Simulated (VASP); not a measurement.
# Mo in VASP: a series of runs

Mo is run at these levels: PBE; tasks: single point, relaxation of cell and atoms.

All numbers are computed with VASP 6.6.1; they aren't measurements. Logs are shortened: lines on timing, memory, paths and dates and some standing lists are left out, and cuts for length are marked.

### Step 1. The cell of the first run

It takes space group Pm-3m (No. 221, cubic). Conventional cell: a = 2.605 Å, b = 2.605 Å, c = 2.605 Å, α = 90.00°, β = 90.00°, γ = 90.00°. Mo (site symmetry m-3m) has 6 Mo at 2.60 Å within 3.4 Å.

This isn't the form of Mo at room conditions, which is bcc.

### Step 2. Single point, PBE

INCAR

```
SYSTEM = Mo
  ALGO = Normal
  EDIFF = 1E-6
  ENCUT = 500
  GGA = PE
  GGA_COMPAT = .FALSE.
  ISIF = 2
  ISMEAR = -1
  LASPH = .TRUE.
  LCHARG = .FALSE.
  LREAL = .FALSE.
  LWAVE = .FALSE.
  NBANDS = 13
  NELM = 120
  PREC = Accurate
  SIGMA = 0.03
```

KPOINTS

```
k-points
0
G
  12 12 12
  0 0 0
```

POSCAR

```
Mo
1.0
    2.6048782482      0.0000000000      0.0000000000
    0.0000000000      2.6048782482      0.0000000000
    0.0000000000      0.0000000000      2.6048782482
Mo
1
Direct
    0.0000000000      0.0000000000      0.0000000000
```

Potentials or basis: VASP PAW PBE potentials, release 64 (Mo_sv).

Started as:

```console
$ cat potpaw_PBE.64/Mo_sv/POTCAR > POTCAR
$ mpirun -np 1 vasp_std > vasp.out
```

OUTCAR:

```text
SYSTEM = Mo
   EDIFF = 1E-6
   ENCUT = 500
   GGA = PE
   ISIF = 2
   ISMEAR = -1
   LASPH = .TRUE.
   LREAL = .FALSE.
   NELM = 120
   PREC = Accurate

 ion  position               nearest neighbor table
   1  0.000  0.000  0.000-

  LATTYP: Found a simple cubic cell.
 ALAT       =     2.6048782482

  Lattice vectors:

 A1 = (   2.6048782482,   0.0000000000,   0.0000000000)
 A2 = (   0.0000000000,   2.6048782482,   0.0000000000)
 A3 = (   0.0000000000,   0.0000000000,   2.6048782482)

Analysis of symmetry for initial positions (statically):
=====================================================================
 Subroutine PRICEL returns:
 Original cell was already a primitive cell.

 Routine SETGRP: Setting up the symmetry group for a
 simple cubic supercell.

 Subroutine GETGRP returns: Found 48 space group operations
 (whereof 48 operations were pure point group operations)
 out of a pool of 48 trial point group operations.

The static configuration has the point symmetry O_h .

Analysis of symmetry for dynamics (positions and initial velocities):
=====================================================================
 Subroutine PRICEL returns:
 Original cell was already a primitive cell.

 Routine SETGRP: Setting up the symmetry group for a
 simple cubic supercell.

 Subroutine GETGRP returns: Found 48 space group operations
 (whereof 48 operations were pure point group operations)
 out of a pool of 48 trial point group operations.

The dynamic configuration has the point symmetry O_h .

 Subroutine INISYM returns: Found 48 space group operations
 (whereof 48 operations are pure point group operations),
 and found     1 'primitive' translations

----------------------------------------------------------------------------------------

                                     Primitive cell

  volume of cell :      17.6751

  direct lattice vectors                    reciprocal lattice vectors
     2.604878248  0.000000000  0.000000000     0.383895102  0.000000000  0.000000000
     0.000000000  2.604878248  0.000000000     0.000000000  0.383895102  0.000000000
     0.000000000  0.000000000  2.604878248     0.000000000  0.000000000  0.383895102

  length of vectors
     2.604878248  2.604878248  2.604878248     0.383895102  0.383895102  0.383895102

  position of ions in fractional coordinates (direct lattice)
     0.000000000  0.000000000  0.000000000

  ion indices of the primitive-cell ions
   primitive index   ion index
                 1           1

----------------------------------------------------------------------------------------

 KPOINTS: k-points

Automatic generation of k-mesh.
 Grid dimensions read from file:
 generate k-points for:   12   12   12

 Generating k-lattice:

  Cartesian coordinates                     Fractional coordinates (reciprocal lattice)
     0.031991258  0.000000000  0.000000000     0.083333333  0.000000000  0.000000000
     0.000000000  0.031991258  0.000000000     0.000000000  0.083333333  0.000000000
     0.000000000  0.000000000  0.031991258     0.000000000  0.000000000  0.083333333

  Length of vectors
     0.031991258  0.031991258  0.031991258

  Shift w.r.t. Gamma in fractional coordinates (k-lattice)
     0.000000000  0.000000000  0.000000000

 Subroutine IBZKPT returns following result:
 ===========================================

 Found     84 irreducible k-points:

 Following reciprocal coordinates:
            Coordinates               Weight
  0.000000  0.000000  0.000000      1.000000
  0.083333  0.000000  0.000000      6.000000
  0.166667  0.000000  0.000000      6.000000
  0.250000  0.000000  0.000000      6.000000
  0.333333  0.000000  0.000000      6.000000
  0.416667  0.000000  0.000000      6.000000
[... 16 lines left out ...]
  0.333333  0.333333  0.000000     12.000000
  0.416667  0.333333  0.000000     24.000000
 [... further k-points ...]
   k-points           NKPTS =     84   k-points in BZ     NKDIM =     84   number of bands    NBANDS=     13
   number of dos      NEDOS =    301   number of ions     NIONS =      1
   total plane-waves  NPLWV =   8000
   dimension x,y,z NGX =    20 NGY =   20 NGZ =   20
   dimension x,y,z NGXF=    40 NGYF=   40 NGZF=   40
   ions per type =               1
   NGX,Y,Z   is equivalent  to a cutoff of  12.76, 12.76, 12.76 a.u.
   NGXF,Y,Z  is equivalent  to a cutoff of  25.53, 25.53, 25.53 a.u.
 SYSTEM =  Mo
   PREC   = accura    normal or accurate (medium, high low for compatibility)
   ISTART =      0    job   : 0-new  1-cont  2-samecut
   ICHARG =      2    charge: 1-file 2-atom 10-const
   ISPIN  =      1    spin polarized calculation?
   LNONCOLLINEAR =      F non collinear calculations
   LSORBIT =      F    spin-orbit coupling
   LASPH  =      T    aspherical Exc in radial PAW
   ENCUT  =  500.0 eV  36.75 Ry    6.06 a.u.   4.75  4.75  4.75*2*pi/ulx,y,z
   NELM   =    120;   NELMIN=  2; NELMDL= -5     # of ELM steps
   EDIFF  = 0.1E-05   stopping-criterion for ELM
   LREAL  =      F    real-space projection
   EDIFFG = 0.1E-04   stopping-criterion for IOM
   NSW    =      0    number of steps for IOM
   IBRION =     -1    ionic relax: 0-MD 1-quasi-New 2-CG
   NFREE  =      0    steps in history (QN), initial steepest desc. (CG)
   ISIF   =      2    stress and relaxation
   ISYM   =      2    0-nonsym 1-usesym 2-fastsym
   POTIM  = 0.5000    time-step for ionic-motion
   TEBEG  =    0.0;   TEEND  =   0.0 temperature during run
   PSTRESS=    0.0 pullay stress
   NELECT =      14.0000    total number of electrons
   NUPDOWN=      -1.0000    fix difference up-down
   EMIN   =  10.00;   EMAX   =-10.00  energy-range for DOS
   EFERMI =   0.00;   METHOD = LEGACY
   ISMEAR =    -1;   SIGMA  =   0.03  broadening in eV -4-tet -1-fermi 0-gaus
   EFERMI_NEDOS =   21; number of points for ismear=-14 and -15
   IALGO  =     38    algorithm
   IMIX   =      4    mixing-type and parameters
     AMIX     =   0.40;   BMIX     =  1.00
     AMIX_MAG =   1.60;   BMIX_MAG =  1.00
  volume/ion in A,a.u.               =      17.68       119.28
  Fermi-wavevector in a.u.,A,eV,Ry     =   1.514712  2.862391 31.216562  2.294353
  Thomas-Fermi vector in A             =   2.624333
   LORBIT       =      0    0 simple, 1 ext, 2 COOP (PROOUT), +10 PAW based schemes
   GGA     = PE    functional components
   LHFCALC =     F    Hartree Fock is set to
   AEXX    =    0.0000 exact exchange contribution
   IVDW    =     0    specifies the selected vdW correction
   LEPSILON=     F    determine dielectric tensor
   LRPA    =     F    only Hartree local field effects (RPA)
 non-spin polarized calculation
  energy-cutoff  :      500.00
  volume of cell :       17.68
 maximum number of plane-waves:       468
 NGX is ok and might be reduce to    20
   NGX =  9   NGY =  9   NGZ =  9

 number of electron      13.9999996 magnetization

 Free energy of the ion-electron system (eV)
  ---------------------------------------------------
  ext. energy  EPLUGINS =         0.00000000
  ---------------------------------------------------
  free energy    TOTEN  =        -9.79013827 eV

  energy without entropy =       -9.78701489  energy(sigma->0) =       -9.78857658

 E-fermi :  10.5384     XC(G=0): -12.5673

 val. band max:       10.5205483545   @ k =   0.3333   0.3333   0.1667
 cond. band min:      10.5664788933   @ k =   0.4167   0.3333   0.1667
 fundamental gap:      0.0459305389
 Fermi energy:        10.5383857731

 k-point     1 :       0.0000    0.0000    0.0000
  band No.  band energies     occupation
      1     -50.5107      2.00000
      2     -23.7959      2.00000
      3     -23.7959      2.00000
      4     -23.7959      2.00000
      5       4.1520      2.00000
      6       6.4722      2.00000
      7       6.4722      2.00000
      8      14.3967      0.00000
      9      14.3967      0.00000
     10      14.3967      0.00000
     11      26.0449      0.00000
     12      26.0449      0.00000
     13      26.0449      0.00000

 k-point     2 :       0.0833    0.0000    0.0000
  band No.  band energies     occupation
      1     -50.4980      2.00000
      2     -23.9002      2.00000
      3     -23.7871      2.00000
      4     -23.7871      2.00000
      5       4.3607      2.00000
      6       6.5252      2.00000
      7       6.7087      2.00000
      8      14.1100      0.00000
      9      14.1100      0.00000
     10      14.4176      0.00000
     11      25.0029      0.00000
     12      26.4673      0.00000
     13      26.4673      0.00000

 k-point     3 :       0.1667    0.0000    0.0000
  band No.  band energies     occupation
      1     -50.4630      2.00000
      2     -24.1793      2.00000
      3     -23.7628      2.00000
      4     -23.7628      2.00000
      5       4.8972      2.00000
      6       6.6738      2.00000
      7       7.4257      2.00000
      8      13.4074      0.00000
      9      13.4074      0.00000
     10      14.4751      0.00000
     11      23.0329      0.00000
     12      27.5507      0.00000
     13      27.5507      0.00000
[... 305 lines left out ...]
 k-point    23 :       0.3333    0.3333    0.0000
  band No.  band energies     occupation
      1     -50.2257      2.00000
      2     -24.7732      2.00000
      3     -24.7453      2.00000
      4     -23.5998      2.00000
      5       6.6629      2.00000
      6       7.7788      2.00000
      7      11.7353      0.00000
      8      12.2067      0.00000
      9      12.4226      0.00000
     10      12.9372      0.00000
     11      20.5577      0.00000
     12      24.4726      0.00000
     13      27.8487      0.00000

 k-point    24 :       0.4167    0.3333    0.0000
  band No.  band energies     occupation
      1     -50.1907      2.00000
      2     -25.0027      2.00000
      3     -24.7235      2.00000
      4     -23.5761      2.00000
      5       6.2734      2.00000
      6       7.9668      2.00000
      7      11.8567      0.00000
      8      12.3412      0.00000
      9      12.4360      0.00000
     10      14.4569      0.00000
     11      19.4575      0.00000
     12      25.1361      0.00000
     13      27.2977      0.00000

 [... further k-points ...]

------------------------ aborting loop because EDIFF is reached ----------------------------------------

  FORCE on cell =-STRESS in cart. coord.  units (eV):
  Direction    XX          YY          ZZ          XY          YZ          ZX
  --------------------------------------------------------------------------------------
  -------------------------------------------------------------------------------------
  Total        0.0490321      0.0490321      0.0490321     -0.0000000      0.0000000      0.0000000
  in kB        4.4445571      4.4445571      4.4445571     -0.0000000      0.0000000      0.0000000
  external PRESSURE =       4.4445571 kB  Pullay stress =       0.0000000 kB

 VOLUME and BASIS-vectors are now :
 -----------------------------------------------------------------------------
  energy-cutoff  :      500.00
  volume of cell :       17.68
      direct lattice vectors                 reciprocal lattice vectors
     2.604878248  0.000000000  0.000000000     0.383895102  0.000000000  0.000000000
     0.000000000  2.604878248  0.000000000     0.000000000  0.383895102  0.000000000
     0.000000000  0.000000000  2.604878248     0.000000000  0.000000000  0.383895102

 POSITION                                       TOTAL-FORCE (eV/Angst)
 -----------------------------------------------------------------------------------
      0.00000      0.00000      0.00000         0.000000      0.000000      0.000000
 -----------------------------------------------------------------------------------
    total drift:                                0.000000      0.000000      0.000000

  FREE ENERGIE OF THE ION-ELECTRON SYSTEM (eV)
  ---------------------------------------------------
  free  energy   TOTEN  =        -9.7901382656 eV

  energy  without entropy=       -9.7870148879  energy(sigma->0) =       -9.78857658
```

It took 5.6 s on 1 thread of Intel Xeon 6975P-C (Granite Rapids), shared host; peak memory 0.13 GiB.

Results:

```
Free energy            : -9.7901 eV
Pressure               : 0.4 GPa
Band gap on the k mesh : zero (bands 7 and 8 overlap by 2.15 eV)
```

Levels at points of the mesh, in eV from the Fermi level:
```tsv
k point	band 5	band 6	band 7	band 8	band 9	band 10
(0.00, 0.00, 0.00)	-6.39	-4.07	-4.07	3.86	3.86	3.86
(0.50, 0.00, 0.00)	-3.40	-3.19	0.16	0.69	0.69	4.18
(0.50, 0.50, 0.00)	-5.19	-2.18	1.34	1.34	5.81	5.81
(0.50, 0.50, 0.50)	-3.63	-3.63	-3.63	6.28	6.28	7.82
```

### Step 3. Single point, PBE

INCAR

```
  PREC = Accurate
  ENCUT = 520
  EDIFF = 1E-6
  ISMEAR = -1
  SIGMA = 0.03
  LREAL = False
  LASPH = True
  NELM = 60
  ALGO = Normal
  ISIF = 2
  LWAVE = False
  LCHARG = False
  GGA = PE
  NBANDS = 13
```

KPOINTS

```
Automatic mesh
0
Gamma
  12 12 12
```

POSCAR is that of step 2.

Potentials or basis: VASP PAW PBE potentials, release 64 (Mo_sv).

Started as:

```console
$ cat potpaw_PBE.64/Mo_sv/POTCAR > POTCAR
$ mpirun -np 1 vasp_std > vasp.out
```

Run time: 19 s. Hardware: 1 thread of AMD EPYC 7R13, shared host; peak memory 0.1 GiB.

The run converged. Its results:

```
Free energy            : -9.7901 eV
Pressure               : 0.4 GPa
Band gap on the k mesh : zero (bands 7 and 8 overlap by 2.15 eV)
```

Levels at points of the mesh, in eV from the Fermi level:
```csv
k point,band 3,band 4,band 5,band 6,band 7,band 8,band 9,band 10,band 11,band 12
"(0.00, 0.00, 0.00)",-34.33,-34.33,-6.39,-4.07,-4.07,3.86,3.86,3.86,15.51,15.51
"(0.50, 0.00, 0.00)",-34.20,-34.20,-3.40,-3.19,0.16,0.69,0.69,4.18,9.12,14.34
"(0.50, 0.50, 0.00)",-35.58,-34.07,-5.19,-2.18,1.34,1.34,5.81,5.81,6.06,14.18
"(0.50, 0.50, 0.50)",-35.39,-35.39,-3.63,-3.63,-3.63,6.28,6.28,7.82,12.76,12.76
```

### Step 4. Relaxation of cell and atoms, PBE

This run uses another cell than the first one, of 20.16 Å³/atom.

INCAR

```
PREC = Accurate
ENCUT = 600
EDIFF = 1E-6
ISMEAR = -1
SIGMA = 0.03
LREAL = False
LASPH = True
NELM = 80
ALGO = Normal
ISIF = 3
LWAVE = False
LCHARG = False
GGA = PE
IBRION = 2
NSW = 100
EDIFFG = -0.005
```

KPOINTS is that of step 3.

POSCAR

```
Mo
1.0
    2.7215349720      0.0000000000      0.0000000000
    0.0000000000      2.7215349720      0.0000000000
    0.0000000000      0.0000000000      2.7215349720
Mo
1
Direct
    0.0000000000      0.0000000000      0.0000000000
```

Started as:

```console
$ cat potpaw_PBE.64/Mo_sv/POTCAR > POTCAR
$ mpirun -np 1 vasp_std > vasp.out
```

Run time: 2 min. Hardware: 1 thread of AMD EPYC 7R13, shared host; peak memory 0.13 GiB.

Results (log left out):

| Quantity | Value |
| --- | --- |
| Free energy | -9.7920 eV |
| Relaxed volume | 17.71 Å³/atom |
| Relaxed cell | a = 2.607 Å, b = 2.607 Å, c = 2.607 Å, α = 90.00°, β = 90.00°, γ = 90.00° |
| Space group after relaxing (to 0.1 Å) | Pm-3m (No. 221) |
| Pressure after relaxing | 0.0 GPa |
| Band gap on the k mesh | zero (bands 7 and 8 overlap by 2.14 eV) |

Final structure:
```
CELL_PARAMETERS angstrom
2.60676 0.00000 0.00000
0.00000 2.60676 0.00000
0.00000 0.00000 2.60676
ATOMIC_POSITIONS crystal
Mo 0.00000 0.00000 0.00000
```

Levels at points of the mesh, in eV from the Fermi level:
```tsv
k point	band 5	band 6	band 7	band 8	band 9	band 10
(0.00, 0.00, 0.00)	-6.38	-4.06	-4.06	3.85	3.85	3.85
(0.50, 0.00, 0.00)	-3.40	-3.18	0.16	0.69	0.69	4.17
(0.50, 0.50, 0.00)	-5.17	-2.18	1.33	1.33	5.80	5.80
(0.50, 0.50, 0.50)	-3.61	-3.61	-3.61	6.26	6.26	7.82
```

### Step 5. Single point, PBE (xy shear strain of +3 %)

INCAR

```
SYSTEM = Mo
ALGO = Normal
EDIFF = 1E-7
ENCUT = 520
GGA = PE
ISIF = 2
ISMEAR = -1
LASPH = .TRUE.
LCHARG = .FALSE.
LREAL = .FALSE.
LWAVE = .FALSE.
NBANDS = 13
NELM = 80
PREC = Accurate
SIGMA = 0.03
```

KPOINTS

```
k-points
0
G
  12 12 12
  0 0 0
```

POSCAR

```
Mo
1.0
    2.6048782482      0.0390731737      0.0000000000
    0.0390731737      2.6048782482      0.0000000000
    0.0000000000      0.0000000000      2.6048782482
Mo
1
Direct
    0.0000000000      0.0000000000      0.0000000000
```

Started as:

```console
$ cat potpaw_PBE.64/Mo_sv/POTCAR > POTCAR
$ mpirun -np 1 vasp_std > vasp.out
```

It took 63 s on 1 thread of AMD EPYC 7R13, shared host; peak memory 0.14 GiB.

The run converged. Its results:

```
Free energy            : -9.7962 eV
Pressure               : 0.3 GPa
Band gap on the k mesh : zero (bands 7 and 8 overlap by 2.16 eV)
```

Stress tensor (GPa, compression positive):
```
0.28 3.42 0.00
3.42 0.28 0.00
0.00 0.00 0.48
```

Levels at points of the mesh, in eV from the Fermi level:
| k point | band 5 | band 6 | band 7 | band 8 | band 9 | band 10 |
| --- | --- | --- | --- | --- | --- | --- |
| (0.00, 0.00, 0.00) | -6.39 | -4.07 | -4.06 | 3.82 | 3.83 | 3.88 |
| (0.50, 0.00, 0.00) | -3.41 | -3.20 | 0.16 | 0.69 | 0.71 | 4.17 |
| (0.50, 0.50, 0.00) | -5.19 | -2.19 | 1.26 | 1.40 | 5.48 | 6.05 |
| (0.00, 0.00, 0.50) | -3.41 | -3.18 | 0.15 | 0.64 | 0.74 | 4.15 |
| (0.50, 0.00, 0.50) | -5.19 | -2.20 | 1.33 | 1.35 | 5.80 | 5.81 |
| (0.50, 0.50, 0.50) | -3.76 | -3.63 | -3.50 | 6.27 | 6.27 | 7.80 |

Caveat: the cell differs from its parent crystal (xy shear strain of +3 %).

### Step 6. Summary

| task | cell | cutoff (eV) | gap on the mesh (eV) | pressure (GPa) |
| --- | --- | --- | --- | --- |
| single point | a = 2.605 Å, 1 atom | 500 | none | 0.4 |
| single point | a = 2.605 Å, 1 atom | 520 | none | 0.4 |
| relaxation of cell and atoms | relaxed from a = 2.722 Å, 1 atom | 600 | none | 0.0 |
| single point | a = 2.605 Å, angles 90.0, 90.0, 88.3°, 1 atom | 520 | none | 0.3 |

Alike in all rows: level PBE; potentials or basis VASP PAW PBE potentials, release 64 (Mo_sv); no spin polarisation; k mesh 12 × 12 × 12; smearing fermi-dirac 0.03 eV.

Total energies depend on the potentials used, so only differences within one code and one set of settings carry meaning.
